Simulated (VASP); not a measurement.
# TiC (Fm-3m) in VASP: a series of runs

TiC is run at these levels: LDA; tasks: relaxation of cell and atoms, single point.

Program: VASP 6.6.1. These are calculated values, not measurements. Logs are shortened: lines on timing, memory, paths and dates and some standing lists are left out, and cuts for length are marked.

## 1. The cell of the first run

The structure is cubic, space group Fm-3m (No. 225). Conventional cell: a = 4.300 Å, b = 4.300 Å, c = 4.300 Å, α = 90.00°, β = 90.00°, γ = 90.00°. Ti (site symmetry m-3m) has 6 C at 2.15 Å within 2.8 Å. Within 2.8 Å of C (site symmetry m-3m) lie 6 Ti at 2.15 Å.

## 2. Relaxation of cell and atoms, LDA

Contents of INCAR:

```
SYSTEM = TiC
PREC = Accurate ; ENCUT = 600
EDIFF = 1E-7 ; ISMEAR = 0
SIGMA = 0.1 ; LREAL = .FALSE.
LASPH = .TRUE. ; NELM = 120
ALGO = Normal ; ISIF = 3
LWAVE = .FALSE. ; LCHARG = .FALSE.
GGA = CA ; IBRION = 2
NSW = 100 ; EDIFFG = -0.002
GGA_COMPAT = .FALSE. ; NELMIN = 4
```

Contents of KPOINTS:

```
Automatic mesh
0
G
  16 16 16
  0 0 0
```

Contents of POSCAR:

```
TiC
1.0
    0.0000000000      2.1500000000      2.1500000000
    2.1500000000      0.0000000000      2.1500000000
    2.1500000000      2.1500000000      0.0000000000
Ti C
1 1
Direct
    0.0000000000      0.0000000000      0.0000000000
    0.5000000000      0.5000000000      0.5000000000
```

Potentials or basis: VASP PAW LDA potentials, release 64 (Ti_sv, C).

The run is started by

```bash
$ cat potpaw_LDA.64/Ti_sv/POTCAR potpaw_LDA.64/C/POTCAR > POTCAR
$ mpirun -np 1 vasp_std > vasp.out
```

OUTCAR:

```text
SYSTEM = TiC
   PREC = Accurate
   ENCUT = 600
   EDIFF = 1E-7
   ISMEAR = 0
   LREAL = .FALSE.
   LASPH = .TRUE.
   NELM = 120
   ISIF = 3
   GGA = CA
   IBRION = 2
   NSW = 100
   EDIFFG = -0.002
   NELMIN = 4

 ion  position               nearest neighbor table
   1  0.000  0.000  0.000-   2 2.15   2 2.15   2 2.15   2 2.15   2 2.15   2 2.15
   2  0.500  0.500  0.500-   1 2.15   1 2.15   1 2.15   1 2.15   1 2.15   1 2.15

  LATTYP: Found a face centered cubic cell.
 ALAT       =     4.3000000000

  Lattice vectors:

 A1 = (   0.0000000000,   2.1500000000,   2.1500000000)
 A2 = (   2.1500000000,   0.0000000000,   2.1500000000)
 A3 = (   2.1500000000,   2.1500000000,   0.0000000000)

Analysis of symmetry for initial positions (statically):
=====================================================================
 Subroutine PRICEL returns:
 Original cell was already a primitive cell.

 Routine SETGRP: Setting up the symmetry group for a
 face centered cubic supercell.

 Subroutine GETGRP returns: Found 48 space group operations
 (whereof 48 operations were pure point group operations)
 out of a pool of 48 trial point group operations.

The static configuration has the point symmetry O_h .

Analysis of symmetry for dynamics (positions and initial velocities):
=====================================================================
 Subroutine PRICEL returns:
 Original cell was already a primitive cell.

 Routine SETGRP: Setting up the symmetry group for a
 face centered cubic supercell.

 Subroutine GETGRP returns: Found 48 space group operations
 (whereof 48 operations were pure point group operations)
 out of a pool of 48 trial point group operations.

The dynamic configuration has the point symmetry O_h .

 Subroutine INISYM returns: Found 48 space group operations
 (whereof 48 operations are pure point group operations),
 and found     1 'primitive' translations

----------------------------------------------------------------------------------------

                                     Primitive cell

  volume of cell :      19.8767

  direct lattice vectors                    reciprocal lattice vectors
     0.000000000  2.150000000  2.150000000    -0.232558140  0.232558140  0.232558140
     2.150000000  0.000000000  2.150000000     0.232558140 -0.232558140  0.232558140
     2.150000000  2.150000000  0.000000000     0.232558140  0.232558140 -0.232558140

  length of vectors
     3.040559159  3.040559159  3.040559159     0.402802513  0.402802513  0.402802513

  position of ions in fractional coordinates (direct lattice)
     0.000000000  0.000000000  0.000000000
     0.500000000  0.500000000  0.500000000

  ion indices of the primitive-cell ions
   primitive index   ion index
                 1           1
                 2           2

----------------------------------------------------------------------------------------

 KPOINTS: Automatic mesh

Automatic generation of k-mesh.
 Grid dimensions read from file:
 generate k-points for:   16   16   16

 Generating k-lattice:

  Cartesian coordinates                     Fractional coordinates (reciprocal lattice)
    -0.014534884  0.014534884  0.014534884     0.062500000  0.000000000  0.000000000
     0.014534884 -0.014534884  0.014534884     0.000000000  0.062500000  0.000000000
     0.014534884  0.014534884 -0.014534884     0.000000000  0.000000000  0.062500000

  Length of vectors
     0.025175157  0.025175157  0.025175157

  Shift w.r.t. Gamma in fractional coordinates (k-lattice)
     0.000000000  0.000000000  0.000000000

 Subroutine IBZKPT returns following result:
 ===========================================

 Found    145 irreducible k-points:

 Following reciprocal coordinates:
            Coordinates               Weight
  0.000000  0.000000  0.000000      1.000000
  0.062500  0.000000  0.000000      8.000000
  0.125000  0.000000  0.000000      8.000000
  0.187500  0.000000  0.000000      8.000000
  0.250000  0.000000  0.000000      8.000000
  0.312500  0.000000  0.000000      8.000000
[... 16 lines left out ...]
 -0.125000  0.062500  0.000000     24.000000
 -0.062500  0.062500  0.000000     12.000000
 [... further k-points ...]
   k-points           NKPTS =    145   k-points in BZ     NKDIM =    145   number of bands    NBANDS=     12
   number of dos      NEDOS =    301   number of ions     NIONS =      2
   total plane-waves  NPLWV =  13824
   dimension x,y,z NGX =    24 NGY =   24 NGZ =   24
   dimension x,y,z NGXF=    48 NGYF=   48 NGZF=   48
   ions per type =               1   1
   NGX,Y,Z   is equivalent  to a cutoff of  13.12, 13.12, 13.12 a.u.
   NGXF,Y,Z  is equivalent  to a cutoff of  26.24, 26.24, 26.24 a.u.
 SYSTEM =  TiC
   PREC   = accura    normal or accurate (medium, high low for compatibility)
   ISTART =      0    job   : 0-new  1-cont  2-samecut
   ICHARG =      2    charge: 1-file 2-atom 10-const
   ISPIN  =      1    spin polarized calculation?
   LNONCOLLINEAR =      F non collinear calculations
   LSORBIT =      F    spin-orbit coupling
   LASPH  =      T    aspherical Exc in radial PAW
   ENCUT  =  600.0 eV  44.10 Ry    6.64 a.u.   6.07  6.07  6.07*2*pi/ulx,y,z
   NELM   =    120;   NELMIN=  4; NELMDL= -5     # of ELM steps
   EDIFF  = 0.1E-06   stopping-criterion for ELM
   LREAL  =      F    real-space projection
   EDIFFG = -.2E-02   stopping-criterion for IOM
   NSW    =    100    number of steps for IOM
   IBRION =      2    ionic relax: 0-MD 1-quasi-New 2-CG
   NFREE  =      1    steps in history (QN), initial steepest desc. (CG)
   ISIF   =      3    stress and relaxation
   ISYM   =      2    0-nonsym 1-usesym 2-fastsym
   POTIM  = 0.5000    time-step for ionic-motion
   TEBEG  =    0.0;   TEEND  =   0.0 temperature during run
   PSTRESS=    0.0 pullay stress
   NELECT =      16.0000    total number of electrons
   NUPDOWN=      -1.0000    fix difference up-down
   EMIN   =  10.00;   EMAX   =-10.00  energy-range for DOS
   EFERMI =   0.00;   METHOD = LEGACY
   ISMEAR =     0;   SIGMA  =   0.10  broadening in eV -4-tet -1-fermi 0-gaus
   EFERMI_NEDOS =   21; number of points for ismear=-14 and -15
   IALGO  =     38    algorithm
   IMIX   =      4    mixing-type and parameters
     AMIX     =   0.40;   BMIX     =  1.00
     AMIX_MAG =   1.60;   BMIX_MAG =  1.00
  volume/ion in A,a.u.               =       9.94        67.07
  Fermi-wavevector in a.u.,A,eV,Ry     =   1.522882  2.877830 31.554234  2.319171
  Thomas-Fermi vector in A             =   2.631401
   LORBIT       =      0    0 simple, 1 ext, 2 COOP (PROOUT), +10 PAW based schemes
   GGA     = CA    functional components
   LHFCALC =     F    Hartree Fock is set to
   AEXX    =    0.0000 exact exchange contribution
   IVDW    =     0    specifies the selected vdW correction
   LEPSILON=     F    determine dielectric tensor
   LRPA    =     F    only Hartree local field effects (RPA)
 conjugate gradient relaxation of ions
 non-spin polarized calculation
 Gauss-broadening in eV      SIGMA  =   0.10
  energy-cutoff  :      600.00
  volume of cell :       19.88
 maximum number of plane-waves:       684
   NGX = 13   NGY = 13   NGZ = 13

--------------------------------------- Ionic step        1  -------------------------------------------

 number of electron      16.0000003 magnetization

 Free energy of the ion-electron system (eV)
  ---------------------------------------------------
  ext. energy  EPLUGINS =         0.00000000
  ---------------------------------------------------
  free energy    TOTEN  =       -20.52994309 eV

  energy without entropy =      -20.52802128  energy(sigma->0) =      -20.52898218

------------------------ aborting loop because EDIFF is reached ----------------------------------------

  FORCE on cell =-STRESS in cart. coord.  units (eV):
  Direction    XX          YY          ZZ          XY          YZ          ZX
  --------------------------------------------------------------------------------------
  -------------------------------------------------------------------------------------
  Total       -0.8386690     -0.8386690     -0.8386690      0.0000000      0.0000000     -0.0000000
  in kB      -67.6014194    -67.6014194    -67.6014194      0.0000000      0.0000000     -0.0000000
  external PRESSURE =     -67.6014194 kB  Pullay stress =       0.0000000 kB
[... 21 lines left out ...]
  energy  without entropy=      -20.5280212762  energy(sigma->0) =      -20.52898218

--------------------------------------- Ionic step        2  -------------------------------------------

 number of electron      15.9999998 magnetization

 E-fermi :  10.2342     XC(G=0): -13.4091

 val. band max:       10.2051889594   @ k =   0.1250   0.0625   0.0000
 cond. band min:      10.2375151311   @ k =   0.4375   0.4375   0.0000
 fundamental gap:      0.0323261717
 Fermi energy:        10.2342463425

 k-point     1 :       0.0000    0.0000    0.0000
  band No.  band energies     occupation
      1     -45.3972      2.00000
      2     -21.7486      2.00000
      3     -21.7486      2.00000
      4     -21.7486      2.00000
      5      -2.3352      2.00000
      6      10.9041      0.00000
      7      10.9041      0.00000
      8      10.9041      0.00000
      9      12.0445      0.00000
     10      12.0445      0.00000
     11      12.0445      0.00000
     12      12.1405      0.00000
[... 486 lines left out ...]
  energy  without entropy=      -20.5388479262  energy(sigma->0) =      -20.53977051

--------------------------------------- Ionic step        6  -------------------------------------------

 number of electron      16.0000003 magnetization

 Free energy of the ion-electron system (eV)
  ---------------------------------------------------
  ext. energy  EPLUGINS =         0.00000000
  ---------------------------------------------------
  free energy    TOTEN  =       -20.54069469 eV

  energy without entropy =      -20.53885057  energy(sigma->0) =      -20.53977263

 E-fermi :   9.7862     XC(G=0): -13.2212

 val. band max:        9.7703871263   @ k =   0.1250   0.0625   0.0000
 cond. band min:       9.8367484557   @ k =   0.5000   0.5000   0.0000
 fundamental gap:      0.0663613294
 Fermi energy:         9.7862486411

 k-point     1 :       0.0000    0.0000    0.0000
  band No.  band energies     occupation
      1     -45.9422      2.00000
      2     -22.3202      2.00000
      3     -22.3202      2.00000
      4     -22.3202      2.00000
      5      -2.6219      2.00000
      6      10.4485      0.00000
      7      10.4485      0.00000
      8      10.4485      0.00000
      9      11.5509      0.00000
     10      11.5509      0.00000
     11      11.5509      0.00000
     12      11.6162      0.00000
[... 374 lines left out ...]
  FREE ENERGIE OF THE ION-ELECTRON SYSTEM (eV)
  ---------------------------------------------------
  free  energy   TOTEN  =       -20.5406946858 eV

  energy  without entropy=      -20.5388505721  energy(sigma->0) =      -20.53977263

 reached required accuracy - stopping structural energy minimisation
```

It took 94 s on 1 thread of Intel Xeon 8481C, shared host; peak memory 0.18 GiB.

Results:

- Free energy: -20.5407 eV
- Relaxed volume: 9.69 Å³/atom
- Relaxed cell: a = 3.015 Å, b = 3.015 Å, c = 3.015 Å, α = 60.00°, β = 60.00°, γ = 60.00°
- Space group after relaxing (to 0.1 Å): Fm-3m (No. 225)
- Energy gained by relaxing: 5.4 meV/atom
- Ionic steps: 6
- Pressure after relaxing: 0.0 GPa
- Band gap on the k mesh: zero (bands 8 and 9 overlap by 1.07 eV)

Step by step:
```tsv
step	energy change (eV)	largest force (eV/Å)	pressure (GPa)	volume (Å³)
1	0.0000	0.0000	-6.76	19.88
2	0.0115	0.0000	10.75	18.69
3	-0.0108	0.0000	-0.07	19.38
4	-0.0108	0.0000	0.07	19.37
5	-0.0108	0.0000	-0.09	19.38
6	-0.0108	0.0000	-0.02	19.38
```

Final structure:
```yaml
crystal:
  lattice:
    - [0.00000, 2.13185, 2.13185]
    - [2.13185, 0.00000, 2.13185]
    - [2.13185, 2.13185, 0.00000]
  atoms:
    - { symbol: Ti, position: [0.00000, 0.00000, 0.00000] }
    - { symbol: C, position: [0.50000, 0.50000, 0.50000] }
```

## 3. Single point, LDA

This run uses another cell than the first one, of 9.67 Å³/atom.

Contents of INCAR:

```
ALGO     = Normal         # electronic algorithm
EDIFF    = 1E-6           # SCF threshold, eV
ENCUT    = 600            # plane-wave cutoff, eV
GGA_COMPAT= F            
ISIF     = 2              # what is computed and relaxed
ISMEAR   = 0              # smearing method
LASPH    = T              # aspherical terms in the spheres
LCHARG   = T              # write CHGCAR
LELF     = T              # ELF
LREAL    = F              # projectors in reciprocal space
LVHAR    = T            
LWAVE    = F              # write WAVECAR
NBANDS   = 15             # bands
NELM     = 120            # most SCF steps
PREC     = Accurate       # precision mode
SIGMA    = 0.1            # smearing width, eV
```

Contents of KPOINTS:

```
k-points
0
Gamma
  16 16 16
```

Contents of POSCAR:

```
TiC
1.0
    0.0000000000      2.1303901220      2.1303901220
    2.1303901220      0.0000000000      2.1303901220
    2.1303901220      2.1303901220      0.0000000000
Ti C
1 1
Direct
    0.0000000000      0.0000000000      0.0000000000
    0.5000000000      0.5000000000      0.5000000000
```

Potentials or basis: VASP PAW LDA potentials, release 64 (Ti_sv, C).

The run is started by

```bash
$ cat potpaw_LDA.64/Ti_sv/POTCAR potpaw_LDA.64/C/POTCAR > POTCAR
$ mpirun -np 1 vasp_std > vasp.out
```

Wall time 47 s (1 thread of Intel Xeon 8481C, shared host); peak memory 0.17 GiB.

Results (log left out):

```
Free energy            : -20.5399 eV
Pressure               : 0.6 GPa
Band gap on the k mesh : zero (bands 8 and 9 overlap by 1.07 eV)
```

Levels at points of the mesh, in eV from the Fermi level:
```tsv
k point	band 4	band 5	band 6	band 7	band 8	band 9	band 10	band 11	band 12	band 13
(0.00, 0.00, 0.00)	-32.10	-12.42	0.66	0.66	0.66	1.77	1.77	1.77	1.83	1.83
(0.50, 0.00, 0.00)	-32.16	-8.64	-6.03	-3.04	-3.04	3.09	3.09	4.37	8.57	8.66
(0.50, 0.50, 0.00)	-32.31	-10.11	-3.38	-1.81	0.05	0.05	2.92	3.73	3.73	6.37
```

The gap in the log of VASP goes by the Fermi energy; the results here count the filled bands.